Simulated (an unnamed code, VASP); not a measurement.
## One calculation of BP, two programs

```
B P
1.0
     3.09700    0.00000    0.00000
    -1.54850    2.68208    0.00000
     0.00000    0.00000   28.00000
B P
1 1
Direct
  0.33333 0.66667 0.50511
  0.66667 0.33333 0.49489
```

Alike in both runs: task single point; functional PBE; k mesh 12 × 12 × 1; occupations gaussian, width 0.02 eV; no spin polarisation.

```csv
,VASP,unnamed code
version,VASP 6.6.1,unnamed code
potentials or method,"VASP PAW PBE potentials, release 64 (B, P)","scalar-relativistic, plane waves, PAW"
plane-wave cutoff (eV),420,420
valence electrons in the cell,8,8
```

VASP gave:

* gap on the k mesh at the Fermi level (eV): 0.98
* least direct gap on the mesh (eV): 0.98
* rms of the force components (eV/Å): 0.370

Problem. Estimate the unnamed code's values.

Solution. gap on the k mesh at the Fermi level (eV): 0.97; least direct gap on the mesh (eV): 0.97; rms of the force components (eV/Å): 0.367.

Atom by atom the forces differ by 0.003 eV/Å (rms over components).

Cost of the runs:

|  | VASP | unnamed code |
| --- | --- | --- |
| wall time | not given | 3.5 s |
| run on | 1 core | 1 thread |
| processor | Intel Xeon 8259CL | AMD EPYC 7R43 (Zen 3) |
| launch command | `mpirun -np 1 vasp_std > vasp.out` | `dft run input.yaml --threads 1 --pin off --max-ram 3072MiB --backend cpu --events-out ev --progress --plain --runs-dir out` |

Each time is that of a single run on a shared host, so it is rough. A time includes anything else that the run computed. The unnamed code was a development build. These times show the scale of the cost.
